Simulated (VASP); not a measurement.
# B2C: relaxation of cell and atoms with PBE

The system is B2C.

```xyz
6
Lattice="-2.4379 2.4379 2.4424 2.4379 -2.4379 2.4424 2.4379 2.4379 -2.4424" Properties=species:S:1:pos:R:3 pbc="T T T"
B     0.0000    3.6568    0.6106
B     0.0000    1.2189    0.6106
B     1.2189    2.4379    1.8318
B    -1.2189    2.4379    1.8318
C     0.0000    2.4379    1.2212
C     0.0000    0.0000    0.0000
```

The cell was generated, and may not be a known phase.

```yaml
Program: VASP 6.6.1
Task: relaxation of cell and atoms
Functional: PBE
Potentials_or_basis: VASP PAW PBE potentials, release 64 (B, C)
Cutoff: 600 eV
k_mesh: 5 × 5 × 5
Occupations: gaussian, width 0.2 eV
Spin: no spin polarisation
Dipole_correction: no
Further_INCAR_settings: ALGO = Normal; EDIFF = 1e-07; IBRION = 2; EDIFFG = -0.08; NSW = 36; ISIF = 3
```

```yaml
Relaxed_volume: 9.02 Å³/atom
Relaxed_cell: a = 4.400 Å, b = 4.400 Å, c = 4.400 Å, α = 97.74°, β = 97.74°, γ = 136.94°
Space_group_after_relaxing_to_0.1_Å: I4_1/amd (No. 141)
Energy_gained_by_relaxing: 623.3 meV/atom
Ionic_steps: 23
Pressure_after_relaxing: -0.2 GPa
Band_gap_on_the_k_mesh: zero (bands 10 and 11 overlap by 2.35 eV)
```

The path:
| step | energy change (eV) | largest force (eV/Å) | pressure (GPa) | volume (Å³) |
| --- | --- | --- | --- | --- |
| 1 | 0.0000 | 0.0000 | 60.78 | 58.06 |
| 2 | -1.9173 | 0.0000 | -18.63 | 94.42 |
| 3 | -3.1764 | 0.0000 | -0.60 | 77.37 |
| 4 | -3.1764 | 0.0000 | 0.11 | 76.95 |
| 5 | -3.1818 | 0.0000 | 0.05 | 76.73 |
| 6 | -3.1991 | 0.0000 | -0.16 | 76.07 |
| 7 | -3.2367 | 0.0000 | -0.75 | 74.68 |
| 8 | -3.3202 | 0.0000 | -2.64 | 71.62 |
| 9 | -3.4573 | 0.0000 | -9.30 | 64.41 |
| 10 | -3.4582 | 0.0000 | -9.34 | 64.36 |
| 11 | -3.4609 | 0.0000 | -9.45 | 64.21 |
| 12 | -3.4665 | 0.0000 | -9.69 | 63.92 |
| 13 | -3.4778 | 0.0000 | -10.18 | 63.34 |
| 14 | -3.5003 | 0.0000 | -11.19 | 62.15 |
| 15 | -3.5282 | 0.0000 | -13.06 | 59.69 |
| 16 | -3.5626 | 0.0000 | -12.31 | 58.84 |
| 17 | -3.6391 | 0.0000 | -9.69 | 56.33 |
| 18 | -3.6212 | 0.0000 | -2.30 | 51.39 |
| 19 | -3.6643 | 0.0000 | -6.99 | 54.25 |
| 20 | -3.6891 | 0.0000 | -5.82 | 54.23 |
| 21 | -3.7339 | 0.0000 | -2.13 | 54.16 |
| 22 | -3.6889 | 0.0000 | 6.05 | 53.94 |
| 23 | -3.7397 | 0.0000 | -0.18 | 54.11 |

Final structure:
```yaml
crystal:
  lattice:
    - [-2.89437, 2.89437, 1.61475]
    - [2.89437, -2.89437, 1.61475]
    - [2.89437, 2.89437, -1.61475]
  atoms:
    - { symbol: B, position: [0.87500, 0.12500, 0.75000] }
    - { symbol: B, position: [0.37500, 0.12500, 0.25000] }
    - { symbol: B, position: [0.87500, 0.62500, 0.75000] }
    - { symbol: B, position: [0.87500, 0.12500, 0.25000] }
    - { symbol: C, position: [0.75000, 0.25000, 0.50000] }
    - { symbol: C, position: [0.00000, 0.00000, 0.00000] }
```

Levels at points of the mesh, in eV from the Fermi level:
| k point | band 7 | band 8 | band 9 | band 10 | band 11 | band 12 | band 13 | band 14 |
| --- | --- | --- | --- | --- | --- | --- | --- | --- |
| (0.00, 0.00, 0.00) | -6.06 | -5.27 | -3.69 | 0.05 | 1.08 | 1.08 | 1.25 | 2.80 |

Run time: 5.6 min on 1 thread of Intel Xeon 8481C (shared host), peak memory 0.21 GiB.

Caveat: the k points lie up to 0.45 Å⁻¹ apart in the final cell, too coarse for converged energies and pressures of a metal.
